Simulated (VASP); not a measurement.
**CsCl: single point with PBE**

Crystal: CsCl.

```xyz
2
Lattice="0.0000 3.5350 3.5350 3.5350 0.0000 3.5350 3.5350 3.5350 0.0000" Properties=species:S:1:pos:R:3 pbc="T T T"
Cs    0.0000    0.0000    0.0000
Cl    3.5350    3.5350    3.5350
```

```yaml
Program: VASP 6.6.1
Task: single point
Functional: PBE
Potentials_or_basis: VASP PAW PBE potentials, release 64 (Cs_sv, Cl)
Cutoff: 500 eV
k_mesh: 5 × 5 × 5
Occupations: fermi-dirac, width 0.1 eV
Spin: no spin polarisation
Dipole_correction: no
Further_INCAR_settings: ALGO = Normal; EDIFF = 1e-06; NBANDS = 15
```

| Item | Value |
| --- | --- |
| Pressure | 0.0 GPa |
| Band gap on the k mesh | 4.85 eV |

Levels at points of the mesh, in eV from the valence-band top:
```
           k point  band 4  band 5  band 6  band 7  band 8  band 9  band 10  band 11  band 12  band 13
(0.00, 0.00, 0.00)   -5.72   -5.72    0.00    0.00    0.00    4.85     7.02     7.02     7.02     7.91
```

Wall time 12 s on 1 thread of Intel Xeon 8259CL, with other jobs on the host, peak memory 0.2 GiB.

Caveat: spin-orbit coupling is left out, which moves the levels of the heavy elements.
